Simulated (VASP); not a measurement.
# Yb (Fm-3m) in VASP: a series of runs

Yb is run at these levels: r2SCAN; tasks: single point.

Program: VASP 6.6.1. These are calculated values, not measurements. Logs are shortened: lines on timing, memory, paths and dates and some standing lists are left out, and cuts for length are marked.

### 1 The cell of the first run

Symmetry: Fm-3m, No. 225, cubic system. The conventional cell has a = 5.270 Å, b = 5.270 Å, c = 5.270 Å, α = 90.00°, β = 90.00°, γ = 90.00°. Within 4.9 Å of Yb (site symmetry m-3m) lie 12 Yb at 3.73 Å.

### 2 Single point, r2SCAN, collinear spin, ferromagnetic start (36.59 Å³/atom)

File POSCAR:

```
Yb
1.0
    0.0000000000      2.6349965693      2.6349965693
    2.6349965693      0.0000000000      2.6349965693
    2.6349965693      2.6349965693      0.0000000000
Yb
1
Direct
    0.0000000000      0.0000000000      0.0000000000
```

File INCAR.step1:

```
  ALGO = Normal
  EDIFF = 1E-4
  ENCUT = 520
  GGA = PE
  ISMEAR = -1
  ISPIN = 2
  LASPH = True
  LCHARG = False
  LMAXMIX = 6
  LREAL = False
  LWAVE = True
  MAGMOM = 1
  NBANDS = 22
  NELM = 150
  PREC = Accurate
  SIGMA = 0.05
```

File INCAR.step2:

```
  ALGO = Normal
  EDIFF = 1E-7
  ENCUT = 520
  ISIF = 2
  ISMEAR = -1
  ISPIN = 2
  ISTART = 1
  LASPH = True
  LCHARG = False
  LMAXMIX = 6
  LMIXTAU = True
  LORBIT = 11
  LREAL = False
  LWAVE = False
  MAGMOM = 1
  METAGGA = R2SCAN
  NBANDS = 22
  NELM = 150
  PREC = Accurate
  SIGMA = 0.05
```

File KPOINTS:

```
k-points
0
Gamma
  17 17 17
```

Potentials or basis: VASP PAW PBE potentials, release 64 (Yb).

Launch:

```
$ cat potpaw_PBE.64/Yb/POTCAR > POTCAR
$ cp INCAR.step1 INCAR
$ mpirun -np 1 vasp_std > vasp.out
$ cp INCAR.step2 INCAR
$ mpirun -np 1 vasp_std > vasp.out
```

OUTCAR:

```text
EDIFF = 1E-7
   ENCUT = 520
   ISIF = 2
   ISMEAR = -1
   ISPIN = 2
   ISTART = 1
   LASPH = True
   LORBIT = 11
   LREAL = False
   METAGGA = R2SCAN
   NELM = 150
   PREC = Accurate

 ion  position               nearest neighbor table
   1  0.000  0.000  0.000-

  LATTYP: Found a face centered cubic cell.
 ALAT       =     5.2699931386

  Lattice vectors:

 A1 = (   0.0000000000,   2.6349965693,   2.6349965693)
 A2 = (   2.6349965693,   0.0000000000,   2.6349965693)
 A3 = (   2.6349965693,   2.6349965693,   0.0000000000)

Analysis of symmetry for initial positions (statically):
=====================================================================
 Subroutine PRICEL returns:
 Original cell was already a primitive cell.

 Routine SETGRP: Setting up the symmetry group for a
 face centered cubic supercell.

 Subroutine GETGRP returns: Found 48 space group operations
 (whereof 48 operations were pure point group operations)
 out of a pool of 48 trial point group operations.

The static configuration has the point symmetry O_h .

Analysis of symmetry for dynamics (positions and initial velocities):
=====================================================================
 Subroutine PRICEL returns:
 Original cell was already a primitive cell.

 Routine SETGRP: Setting up the symmetry group for a
 face centered cubic supercell.

 Subroutine GETGRP returns: Found 48 space group operations
 (whereof 48 operations were pure point group operations)
 out of a pool of 48 trial point group operations.

The dynamic configuration has the point symmetry O_h .

Analysis of structural, dynamic, and magnetic symmetry:
=====================================================================
 Subroutine PRICEL returns:
 Original cell was already a primitive cell.

 Routine SETGRP: Setting up the symmetry group for a
 face centered cubic supercell.

 Subroutine GETGRP returns: Found 48 space group operations
 (whereof 48 operations were pure point group operations)
 out of a pool of 48 trial point group operations.

The overall configuration has the point symmetry O_h .

 Subroutine INISYM returns: Found 48 space group operations
 (whereof 48 operations are pure point group operations),
 and found     1 'primitive' translations

----------------------------------------------------------------------------------------

                                     Primitive cell

  volume of cell :      36.5907

  direct lattice vectors                    reciprocal lattice vectors
     0.000000000  2.634996569  2.634996569    -0.189753568  0.189753568  0.189753568
     2.634996569  0.000000000  2.634996569     0.189753568 -0.189753568  0.189753568
     2.634996569  2.634996569  0.000000000     0.189753568  0.189753568 -0.189753568

  length of vectors
     3.726447885  3.726447885  3.726447885     0.328662820  0.328662820  0.328662820

  position of ions in fractional coordinates (direct lattice)
     0.000000000  0.000000000  0.000000000

  ion indices of the primitive-cell ions
   primitive index   ion index
                 1           1

----------------------------------------------------------------------------------------

 KPOINTS: k-points

Automatic generation of k-mesh.
 Grid dimensions read from file:
 generate k-points for:   17   17   17

 Generating k-lattice:

  Cartesian coordinates                     Fractional coordinates (reciprocal lattice)
    -0.011161975  0.011161975  0.011161975     0.058823529  0.000000000  0.000000000
     0.011161975 -0.011161975  0.011161975     0.000000000  0.058823529  0.000000000
     0.011161975  0.011161975 -0.011161975     0.000000000  0.000000000  0.058823529

  Length of vectors
     0.019333107  0.019333107  0.019333107

  Shift w.r.t. Gamma in fractional coordinates (k-lattice)
     0.000000000  0.000000000  0.000000000

 Subroutine IBZKPT returns following result:
 ===========================================

 Found    165 irreducible k-points:

 Following reciprocal coordinates:
            Coordinates               Weight
  0.000000  0.000000  0.000000      1.000000
  0.058824  0.000000  0.000000      8.000000
  0.117647  0.000000  0.000000      8.000000
  0.176471  0.000000  0.000000      8.000000
  0.235294  0.000000  0.000000      8.000000
  0.294118  0.000000  0.000000      8.000000
[... 16 lines left out ...]
 -0.176471  0.058824  0.000000     24.000000
 -0.117647  0.058824  0.000000     24.000000
 [... further k-points ...]
   k-points           NKPTS =    165   k-points in BZ     NKDIM =    165   number of bands    NBANDS=     22
   number of dos      NEDOS =    301   number of ions     NIONS =      1
   total plane-waves  NPLWV =  21952
   dimension x,y,z NGX =    28 NGY =   28 NGZ =   28
   dimension x,y,z NGXF=    56 NGYF=   56 NGZF=   56
   ions per type =               1
   NGX,Y,Z   is equivalent  to a cutoff of  12.49, 12.49, 12.49 a.u.
   NGXF,Y,Z  is equivalent  to a cutoff of  24.98, 24.98, 24.98 a.u.
 SYSTEM =  unknown system
   PREC   = accura    normal or accurate (medium, high low for compatibility)
   ISTART =      1    job   : 0-new  1-cont  2-samecut
   ICHARG =      0    charge: 1-file 2-atom 10-const
   ISPIN  =      2    spin polarized calculation?
   LNONCOLLINEAR =      F non collinear calculations
   LSORBIT =      F    spin-orbit coupling
   LASPH  =      T    aspherical Exc in radial PAW
   ENCUT  =  520.0 eV  38.22 Ry    6.18 a.u.   6.93  6.93  6.93*2*pi/ulx,y,z
   NELM   =    150;   NELMIN=  2; NELMDL=  0     # of ELM steps
   EDIFF  = 0.1E-06   stopping-criterion for ELM
   LREAL  =      F    real-space projection
   EDIFFG = 0.1E-05   stopping-criterion for IOM
   NSW    =      0    number of steps for IOM
   IBRION =     -1    ionic relax: 0-MD 1-quasi-New 2-CG
   NFREE  =      0    steps in history (QN), initial steepest desc. (CG)
   ISIF   =      2    stress and relaxation
   ISYM   =      2    0-nonsym 1-usesym 2-fastsym
   POTIM  = 0.5000    time-step for ionic-motion
   TEBEG  =    0.0;   TEEND  =   0.0 temperature during run
   PSTRESS=    0.0 pullay stress
   NELECT =      24.0000    total number of electrons
   NUPDOWN=      -1.0000    fix difference up-down
   EMIN   =  10.00;   EMAX   =-10.00  energy-range for DOS
   EFERMI =   0.00;   METHOD = LEGACY
   ISMEAR =    -1;   SIGMA  =   0.05  broadening in eV -4-tet -1-fermi 0-gaus
   EFERMI_NEDOS =   21; number of points for ismear=-14 and -15
   IALGO  =     38    algorithm
   IMIX   =      4    mixing-type and parameters
     AMIX     =   0.40;   BMIX     =  1.00
     AMIX_MAG =   1.60;   BMIX_MAG =  1.00
  volume/ion in A,a.u.               =      36.59       246.93
  Fermi-wavevector in a.u.,A,eV,Ry     =   1.422400  2.687947 27.527618  2.023223
  Thomas-Fermi vector in A             =   2.543108
   LORBIT       =     11    0 simple, 1 ext, 2 COOP (PROOUT), +10 PAW based schemes
   METAGGA = R2SCAN    functional components
   LHFCALC =     F    Hartree Fock is set to
   AEXX    =    0.0000 exact exchange contribution
   IVDW    =     0    specifies the selected vdW correction
   LEPSILON=     F    determine dielectric tensor
   LRPA    =     F    only Hartree local field effects (RPA)
 spin polarized calculation
  energy-cutoff  :      520.00
  volume of cell :       36.59
 maximum number of plane-waves:      1000
   NGX = 13   NGY = 13   NGZ = 13

 number of electron      24.0000004 magnetization      -0.0000004

 number of electron      24.0000004 magnetization       0.0000007

 Free energy of the ion-electron system (eV)
  ---------------------------------------------------
  ext. energy  EPLUGINS =         0.00000000
  ---------------------------------------------------
  free energy    TOTEN  =       -35.53279386 eV

  energy without entropy =      -35.51883183  energy(sigma->0) =      -35.52581284

 E-fermi :   1.4857     XC(G=0): -10.0501

 val. band max:        1.4613300538   @ k =  -0.2941   0.4706   0.2353
 cond. band min:       1.5133816649   @ k =  -0.3529   0.2941   0.1176
 fundamental gap:      0.0520516110
 Fermi energy:         1.4856878778

 spin component 1

 k-point     1 :       0.0000    0.0000    0.0000
  band No.  band energies     occupation
      1     -51.8885      1.00000
      2     -23.4603      1.00000
      3     -23.4601      1.00000
      4     -23.4601      1.00000
      5      -3.8591      1.00000
      6       1.0465      0.99985
[... 14 lines left out ...]
     21      14.2857      0.00000
     22      16.3643      0.00000

 k-point     2 :       0.0588    0.0000    0.0000
  band No.  band energies     occupation
      1     -51.8880      1.00000
      2     -23.4714      1.00000
      3     -23.4617      1.00000
      4     -23.4615      1.00000
      5      -3.7769      1.00000
      6       1.0474      0.99984
[... 14 lines left out ...]
     21      14.4633      0.00000
     22      16.9982      0.00000

 k-point     3 :       0.1176    0.0000    0.0000
  band No.  band energies     occupation
      1     -51.8864      1.00000
      2     -23.5036      1.00000
      3     -23.4659      1.00000
      4     -23.4657      1.00000
      5      -3.5347      1.00000
      6       1.0499      0.99984
[... 14 lines left out ...]
     21      14.9630      0.00000
     22      17.9203      0.00000
[... 476 lines left out ...]
 k-point    23 :      -0.1765    0.0588    0.0000
  band No.  band energies     occupation
      1     -51.8827      1.00000
      2     -23.5733      1.00000
      3     -23.4852      1.00000
      4     -23.4715      1.00000
      5      -2.9183      1.00000
      6       1.0571      0.99981
[... 14 lines left out ...]
     21      16.5613      0.00000
     22      16.6738      0.00000

 k-point    24 :      -0.1176    0.0588    0.0000
  band No.  band energies     occupation
      1     -51.8852      1.00000
      2     -23.5231      1.00000
      3     -23.4763      1.00000
      4     -23.4656      1.00000
      5      -3.3499      1.00000
      6       1.0520      0.99983
[... 14 lines left out ...]
     21      15.6353      0.00000
     22      17.8902      0.00000

 [... further k-points ...]

 spin component 2

 k-point     1 :       0.0000    0.0000    0.0000
  band No.  band energies     occupation
      1     -51.8885      1.00000
      2     -23.4603      1.00000
      3     -23.4600      1.00000
      4     -23.4600      1.00000
      5      -3.8591      1.00000
      6       1.0465      0.99985
[... 14 lines left out ...]
     21      14.2857      0.00000
     22      16.3643      0.00000

 k-point     2 :       0.0588    0.0000    0.0000
  band No.  band energies     occupation
      1     -51.8880      1.00000
      2     -23.4714      1.00000
      3     -23.4617      1.00000
      4     -23.4615      1.00000
      5      -3.7769      1.00000
      6       1.0474      0.99984
[... 14 lines left out ...]
     21      14.4633      0.00000
     22      16.9982      0.00000

 k-point     3 :       0.1176    0.0000    0.0000
  band No.  band energies     occupation
      1     -51.8864      1.00000
      2     -23.5036      1.00000
      3     -23.4659      1.00000
      4     -23.4657      1.00000
      5      -3.5347      1.00000
      6       1.0500      0.99984
[... 14 lines left out ...]
     21      14.9630      0.00000
     22      17.9203      0.00000
[... 476 lines left out ...]
 k-point    23 :      -0.1765    0.0588    0.0000
  band No.  band energies     occupation
      1     -51.8827      1.00000
      2     -23.5733      1.00000
      3     -23.4852      1.00000
      4     -23.4715      1.00000
      5      -2.9183      1.00000
      6       1.0571      0.99981
[... 14 lines left out ...]
     21      16.5613      0.00000
     22      16.6738      0.00000

 k-point    24 :      -0.1176    0.0588    0.0000
  band No.  band energies     occupation
      1     -51.8852      1.00000
      2     -23.5231      1.00000
      3     -23.4763      1.00000
      4     -23.4656      1.00000
      5      -3.3500      1.00000
      6       1.0520      0.99983
[... 14 lines left out ...]
     21      15.6353      0.00000
     22      17.8902      0.00000

 [... further k-points ...]

------------------------ aborting loop because EDIFF is reached ----------------------------------------

  FORCE on cell =-STRESS in cart. coord.  units (eV):
  Direction    XX          YY          ZZ          XY          YZ          ZX
  --------------------------------------------------------------------------------------
  -------------------------------------------------------------------------------------
  Total       -0.3986378     -0.3986378     -0.3986378     -0.0000000     -0.0000000     -0.0000000
  in kB      -17.4549625    -17.4549625    -17.4549625     -0.0000000     -0.0000000     -0.0000000
  external PRESSURE =     -17.4549625 kB  Pullay stress =       0.0000000 kB

 VOLUME and BASIS-vectors are now :
 -----------------------------------------------------------------------------
  energy-cutoff  :      520.00
  volume of cell :       36.59
      direct lattice vectors                 reciprocal lattice vectors
     0.000000000  2.634996569  2.634996569    -0.189753568  0.189753568  0.189753568
     2.634996569  0.000000000  2.634996569     0.189753568 -0.189753568  0.189753568
     2.634996569  2.634996569  0.000000000     0.189753568  0.189753568 -0.189753568

 POSITION                                       TOTAL-FORCE (eV/Angst)
 -----------------------------------------------------------------------------------
      0.00000      0.00000      0.00000         0.000000      0.000000     -0.000000
 -----------------------------------------------------------------------------------
    total drift:                               -0.000000     -0.000000     -0.000000

  FREE ENERGIE OF THE ION-ELECTRON SYSTEM (eV)
  ---------------------------------------------------
  free  energy   TOTEN  =       -35.5327938583 eV

  energy  without entropy=      -35.5188318260  energy(sigma->0) =      -35.52581284

 total charge

# of ion       s       p       d       f       tot
--------------------------------------------------
    1        2.203   5.951   0.221  13.610  21.985

 magnetization (x)

# of ion       s       p       d       f       tot
--------------------------------------------------
    1       -0.000  -0.000  -0.000   0.000   0.000
```

It took 78 min on 1 thread of Intel Xeon 8259CL, shared host; peak memory 0.36 GiB.

Results:

| Quantity | Value |
| --- | --- |
| Free energy | -35.5328 eV |
| Pressure | -1.7 GPa |
| Band gap on the k mesh | zero (filled and empty bands overlap) |
| Net moment | 0.00 μB per cell |
| Valence electrons inside the program's atomic spheres | Yb 21.98 |

Caveat: the PAW data sets were made with another functional, which shifts forces and pressure a little; spin-orbit coupling is left out, which moves the levels of the heavy elements.

### 3 Single point, r2SCAN

This run uses another cell than the first one, of 35.55 Å³/atom.

File POSCAR:

```
Yb
1.0
    0.0000000000      2.6096620394      2.6096620394
    2.6096620394      0.0000000000      2.6096620394
    2.6096620394      2.6096620394      0.0000000000
Yb
1
Direct
    0.0000000000      0.0000000000      0.0000000000
```

File INCAR.step1:

```
  PREC = Accurate
  ENCUT = 520
  ISMEAR = -1
  SIGMA = 0.6
  LREAL = F
  LASPH = T
  NELM = 80
  NBANDS = 18
  GGA = PE
  ALGO = Normal
  EDIFF = 1E-4
  LWAVE = T
  LCHARG = F
```

File INCAR.step2:

```
  PREC = Accurate
  ENCUT = 520
  EDIFF = 1E-6
  ISMEAR = -1
  SIGMA = 0.6
  LREAL = F
  LASPH = T
  NELM = 80
  ALGO = Normal
  ISIF = 2
  LWAVE = F
  LCHARG = T
  METAGGA = R2SCAN
  LMIXTAU = T
  LELF = T
  LVHAR = T
  NBANDS = 18
  ISTART = 1
```

File KPOINTS:

```
Automatic mesh
0
Gamma
  10 10 10
```

Potentials or basis: VASP PAW PBE potentials, release 64 (Yb).

Launch:

```
$ cat potpaw_PBE.64/Yb/POTCAR > POTCAR
$ cp INCAR.step1 INCAR
$ mpirun -np 1 vasp_std > vasp.out
$ cp INCAR.step2 INCAR
$ mpirun -np 1 vasp_std > vasp.out
```

It took 2 min on 1 thread of Intel Xeon 6975P-C (Granite Rapids), shared host; peak memory 0.19 GiB.

Results (log left out):

```yaml
Free_energy: -37.0047 eV
Pressure: -1.6 GPa
Band_gap_on_the_k_mesh: zero (bands 12 and 13 overlap by 0.02 eV)
```

Levels at points of the mesh, in eV from the Fermi level:
| k point | band 9 | band 10 | band 11 | band 12 | band 13 | band 14 | band 15 | band 16 |
| --- | --- | --- | --- | --- | --- | --- | --- | --- |
| (0.00, 0.00, 0.00) | -1.98 | -1.90 | -1.90 | -1.90 | 2.98 | 2.98 | 2.98 | 5.16 |
| (0.50, 0.00, 0.00) | -1.92 | -1.92 | -1.90 | -1.87 | 0.15 | 2.76 | 2.76 | 6.67 |
| (0.50, 0.50, 0.00) | -1.93 | -1.93 | -1.92 | -1.27 | 0.06 | 1.65 | 6.70 | 7.11 |

Caveat: so wide a smearing shifts energies and pressures; the PAW data sets were made with another functional, which shifts forces and pressure a little; spin-orbit coupling is left out, which moves the levels of the heavy elements.

The gap in the log of VASP goes by the Fermi energy; the results here count the filled bands.